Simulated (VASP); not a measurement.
Wanted: the native input for a VASP 6.6.1 run.

```yaml
Task: single point
Functional: r2SCAN
Potentials_or_basis: VASP PAW PBE potentials, release 64 (Al, Cu)
Cutoff: 520 eV
k_mesh: 6 × 6 × 2
Occupations: gaussian, width 0.1 eV
Spin: no spin polarisation
Dipole_correction: no
Further_INCAR_settings: ALGO = Normal; EDIFF = 1e-06; NBANDS = 18
```

The system is Al3Cu.

```
CELL_PARAMETERS angstrom
2.75565 0.00686 0.01214
0.00686 2.82830 0.00470
0.03283 0.01272 7.58822
ATOMIC_POSITIONS crystal
Al 0.97711 0.97777 0.49685
Al 0.48303 0.48989 0.23826
Al 0.47609 0.53850 0.76707
Cu 0.00950 0.01290 0.00658
```

These files were run (other wordings do the same):

POSCAR

```
Al3Cu
1.0
    2.7556511709      0.0068593713      0.0121407218
    0.0068593713      2.8282971855      0.0047033599
    0.0328311123      0.0127188925      7.5882174053
Al Cu
3 1
Direct
   -0.0228853893     -0.0222252180      0.4968470408
    0.4830251217      0.4898903899      0.2382610015
    0.4760903076      0.5384974517      0.7670720734
    0.0095014776      0.0128975920      0.0065834851
```

INCAR.step1

```
SYSTEM = Al3Cu
PREC = Accurate ; ENCUT = 520
ISMEAR = 0 ; SIGMA = 0.1
LREAL = .False. ; LASPH = .True.
NELM = 60 ; NBANDS = 18
GGA = PE ; ALGO = Normal
EDIFF = 1E-4 ; LWAVE = .True.
LCHARG = .False.
```

INCAR.step2

```
SYSTEM = Al3Cu
PREC = Accurate ; ENCUT = 520
EDIFF = 1E-6 ; ISMEAR = 0
SIGMA = 0.1 ; LREAL = .False.
LASPH = .True. ; NELM = 60
ALGO = Normal ; ISIF = 2
LWAVE = .False. ; LCHARG = .False.
METAGGA = R2SCAN ; LMIXTAU = .True.
NBANDS = 18 ; ISTART = 1
```

KPOINTS

```
Automatic mesh
0
Gamma
  6 6 2
  0 0 0
```

Potentials or basis: VASP PAW PBE potentials, release 64 (Al, Cu).

Run with:

```bash
$ cat potpaw_PBE.64/Al/POTCAR potpaw_PBE.64/Cu/POTCAR > POTCAR
$ cp INCAR.step1 INCAR
$ mpirun -np 1 vasp_std > vasp.out
$ cp INCAR.step2 INCAR
$ mpirun -np 1 vasp_std > vasp.out
```

Results of the run:

* Pressure: -1.9 GPa
* Largest force: 0.725 eV/Å
* Band gap on the k mesh: zero (bands 10 and 11 overlap by 6.32 eV)

Caveat: the k points lie up to 0.41 Å⁻¹ apart, too coarse for converged energies and pressures of a metal; the PAW data sets were made with another functional, which shifts forces and pressure a little.

Wall time 3 min on 1 thread of Intel Xeon 8259CL, on a shared host, peak memory 0.19 GiB.
